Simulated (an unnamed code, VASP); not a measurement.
# Te2Mo in VASP and in the unnamed code

Contents of POSCAR:

```
Te2Mo
1.0
    3.4189067130      0.0000000000      0.0000000000
   -1.7094533565      2.9608600667      0.0000000000
    0.0000000000      0.0000000000     31.5341825584
Mo Te
1 2
Direct
    0.3333333333      0.6666666667      0.2854045759
    0.6666666667      0.3333333333      0.3438544772
    0.6666666667      0.3333333333      0.2269546747
```

Contents of INCAR.step1:

```
SYSTEM = Te2Mo
PREC     = Accurate       ! precision mode
ENCUT    = 520            ! plane-wave cutoff, eV
ISMEAR   = 0              ! smearing method
SIGMA    = 0.01           ! smearing width, eV
LREAL    = .False.        ! projectors in reciprocal space
LASPH    = .True.         ! aspherical terms in the spheres
NELM     = 80             ! most SCF steps
LDIPOL   = .True.       
IDIPOL   = 3            
DIPOL    = 0.5 0.5 0.285
NBANDS   = 20             ! bands
GGA      = PE             ! functional
ALGO     = Normal         ! electronic algorithm
EDIFF    = 1E-4           ! SCF threshold, eV
LWAVE    = .True.         ! write WAVECAR
LCHARG   = .False.        ! write CHGCAR
```

Contents of INCAR.step2:

```
SYSTEM = Te2Mo
PREC     = Accurate       ! precision mode
ENCUT    = 520            ! plane-wave cutoff, eV
EDIFF    = 1E-6           ! SCF threshold, eV
ISMEAR   = 0              ! smearing method
SIGMA    = 0.01           ! smearing width, eV
LREAL    = .False.        ! projectors in reciprocal space
LASPH    = .True.         ! aspherical terms in the spheres
NELM     = 80             ! most SCF steps
ALGO     = Normal         ! electronic algorithm
ISIF     = 2              ! what is computed and relaxed
LWAVE    = .False.        ! write WAVECAR
LCHARG   = .True.         ! write CHGCAR
LDIPOL   = .True.       
IDIPOL   = 3            
DIPOL    = 0.5 0.5 0.285
METAGGA  = R2SCAN         ! meta-GGA
LMIXTAU  = .True.       
LELF     = .True.         ! ELF
LVHAR    = .True.       
LVACPOTAV= .True.       
NBANDS   = 20             ! bands
ISTART   = 1
```

File KPOINTS:

```
Automatic mesh
0
Gamma
  12 12 1
  0 0 0
```

Input for the unnamed code:

```yaml
crystal:
  lattice:
    - [3.418906713, 0.0, 0.0]
    - [-1.7094533565, 2.9608600667, 0.0]
    - [0.0, 0.0, 31.5341825584]
  atoms:
    - { symbol: Mo, position: [0.3333333333, 0.6666666667, 0.2854045759] }
    - { symbol: Te, position: [0.6666666667, 0.3333333333, 0.3438544772] }
    - { symbol: Te, position: [0.6666666667, 0.3333333333, 0.2269546747] }
  periodic: [true, true, false]
kpoints:
  mp_grid: { grid: [12, 12, 1] }
  band_path:
    path:
      - [0.0, 0.0, 0.0]
      - [0.5, 0.0, 0.0]
      - [0.3333333333, 0.3333333333, 0.0]
      - [0.0, 0.5, 0.0]
      - [0.190104, 0.190104, 0.0]
    npoints: 1
hamiltonian:
  xc: r2scan
scf:
  occupations: { method: fixed }
  n_extra_bands: 4
output:
  forces: true
  stress: true
  eigenvalues: true
  write_density: true
  write_potential: true
  elf: true
  volumetric_format: npy
```

Change from the starting cell: hydrostatic strain -4.0%.

Alike in both runs: task single point; functional r2SCAN; k mesh 12 × 12 × 1; no spin polarisation.

|  | VASP | unnamed code |
| --- | --- | --- |
| version | VASP 6.6.1 | unnamed code |
| potentials or method | VASP PAW PBE potentials, release 64 (Mo_sv, Te) | plane waves, PAW |
| plane-wave cutoff (eV) | 520 | 500 |
| occupations | gaussian, width 0.01 eV | fixed |
| valence electrons in the cell | 26 | 46 |

VASP gave:

- gap on the k mesh at the Fermi level (eV): 1.30
- rms of the force components (eV/Å): 0.013

What did the unnamed code give for the same quantities?

gap on the k mesh at the Fermi level (eV): 1.30; rms of the force components (eV/Å): 0.001.

VASP's potentials were made for PBE, not for r2SCAN. Atom by atom the forces differ by 0.012 eV/Å (rms over components). VASP's potentials hold 26 valence electrons a cell and the unnamed code's 46, so a difference there can come from the potentials and not from the codes. The unnamed code's warnings: xc potential rough in thin density.

Spin-orbit coupling is off throughout.

Cost of the runs:

|  | VASP | unnamed code |
| --- | --- | --- |
| wall time | not given | 18 s |
| run on | 1 core | 2 threads |
| processor | AMD EPYC 7R13 | AMD EPYC 7R13 (Zen 3) |
| launch command | `mpirun -np 1 vasp_std > vasp.out` | `dft run input.yaml --threads 2 --pin off --max-ram 29491MiB --backend cpu --events-out ev --progress --plain --runs-dir out` |

Each time is that of a single run on a shared host, so it is rough. A run may also have computed things that aren't shown. The unnamed code was a development build.
